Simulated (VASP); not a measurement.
InGaO, 3 atoms in the cell. It takes space group P4/mmm (No. 123, tetragonal). The conventional cell has a = 4.128 Å, b = 4.128 Å, c = 4.162 Å, α = 90.00°, β = 90.00°, γ = 90.00°. Within 2.8 Å of In (site symmetry 4/mmm) lie 2 O at 2.08 Å. Ga (site symmetry 4/mmm) has 4 In at 2.92 Å and 8 O at 3.58 Å within 3.8 Å. Within 2.8 Å of O (site symmetry 4/mmm) lie 2 In at 2.08 Å. The cell was generated, and may not be a known phase.

```yaml
Program: VASP 6.6.1
Task: single point
Functional: PBE
Potentials_or_basis: VASP PAW PBE potentials, release 64 (In_d, Ga_d, O)
Cutoff: 600 eV
k_mesh: 4 × 4 × 4
Occupations: gaussian, width 0.15 eV
Spin: no spin polarisation
Dipole_correction: no
Further_INCAR_settings: ALGO = Normal; EDIFF = 1e-06; NBANDS = 23
```

Potentials or basis: VASP PAW PBE potentials, release 64 (In_d, Ga_d, O).

Run with:

```bash
$ cat potpaw_PBE.64/In_d/POTCAR potpaw_PBE.64/Ga_d/POTCAR potpaw_PBE.64/O/POTCAR > POTCAR
$ mpirun -np 1 vasp_std > vasp.out
```

Hardware: 1 thread of Intel Xeon 8481C, with other jobs on the host.

Q: Estimate the wall time of this run.

A: Wall time 40 s on 1 thread of Intel Xeon 8481C (shared host), peak memory 0.22 GiB. Counts: scf iterations 15, k points 18.
